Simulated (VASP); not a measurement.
The system is MoSeS.

```xyz
6
Lattice="3.2415 0.0000 0.0000 -1.6207 2.8072 0.0000 0.0000 0.0000 12.8719" Properties=species:S:1:pos:R:3 pbc="T T T"
Mo    0.0000    0.0000    3.3791
Mo    0.0000    0.0000    9.4928
Se    1.6207    0.9357   11.1823
Se    0.0000    1.8715    1.6895
S     0.0000    1.8715    4.8996
S     1.6207    0.9357    7.9722
```

Base run:

* Program: VASP 6.6.1
* Functional: PBEsol
* Potentials or basis: VASP PAW PBE potentials, release 64 (Mo_sv, Se, S)
* Cutoff: 500 eV
* k mesh: 6 × 6 × 2
* Occupations: gaussian, width 0.01 eV
* Spin: no spin polarisation

Its results: band gap on the k mesh 0.76 eV (least direct gap 1.56 eV); pressure -2.0 GPa; largest force 0.161 eV/Å.

The run is repeated on the same cell with these changes: k mesh from 6 × 6 × 2 to 3 × 3 × 3. What comes out?

Band gap on the k mesh 0.89 eV (least direct gap 1.53 eV); pressure -2.1 GPa; largest force 0.420 eV/Å.

Caveats: some runs use coarse meshes; the PAW data sets were made with another functional, which shifts forces and pressure a little; this functional lacks dispersion, which binds layers or chains, so the pressure and a relaxed spacing across them are unreliable.

A k mesh can miss the band edges.

Of two timed runs behind this (PBEsol single point; inputs of 6 atoms), the shorter needed 42 s of wall time and the longer 69 s, on one MPI rank of Intel Xeon (Emerald Rapids). Launch command: `mpirun -np 1 vasp_std > vasp.out`. The hosts were shared with other jobs, which can slow a run.
